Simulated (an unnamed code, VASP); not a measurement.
BaMn3 in VASP and in the unnamed code

```
CELL_PARAMETERS angstrom
4.21711 0.00000 0.00000
0.00000 4.21711 0.00000
0.00000 0.00000 4.21711
ATOMIC_POSITIONS crystal
Ba 0.00000 0.00000 0.00000
Mn 0.00000 0.50000 0.50000
Mn 0.50000 0.00000 0.50000
Mn 0.50000 0.50000 0.00000
```

Alike in both runs: task relaxation of cell and atoms; functional PBE; k mesh 4 × 4 × 4; occupations gaussian, width 0.1 eV; collinear spin.

```csv
,VASP,unnamed code
version,VASP 6.6.1,unnamed code
potentials or method,"VASP PAW PBE potentials, release 64 (Ba_sv, Mn_sv)","scalar-relativistic, plane waves, PAW"
plane-wave cutoff (eV),680,420
valence electrons in the cell,55,55
```

The unnamed code gave:

```
gap on the k mesh at the Fermi level, each at its own relaxed structure (eV)  : none
net moment per atom (μB)                                                      : 2.58
size of the moment on the site where the two differ most (μB)                 : 3.52
relaxed volume (Å³/atom)                                                      : 20.27
relaxed length of the cell vector where the two differ most in proportion (Å) : 4.328
```

**Question.** Which values does VASP return?

**Answer.** gap on the k mesh at the Fermi level, each at its own relaxed structure (eV): none; net moment per atom (μB): 2.59; size of the moment on the site where the two differ most (μB): 3.33; relaxed volume (Å³/atom): 20.56; relaxed length of the cell vector where the two differ most in proportion (Å): 4.349.

Site moments also hang on the region over which each program counts them. A gap of «none» marks a metal or a gap that the smearing closes.

The k mesh is coarse, so the values compare programs but aren't converged. Neither program's run includes spin-orbit coupling.

How long it took:

- unnamed code: 19 s of wall time on 1 thread of an Intel Xeon Platinum 8488C (Sapphire Rapids), started by `dft run input.yaml --threads 1 --pin off --max-ram 2560MiB --backend cpu --events-out ev --progress --plain --runs-dir out`.

Each run was timed once on a host shared with other jobs, which can slow it. The unnamed code's time covers its whole relaxation, of 4 steps. The unnamed code was a development build. These times show the scale of the cost.
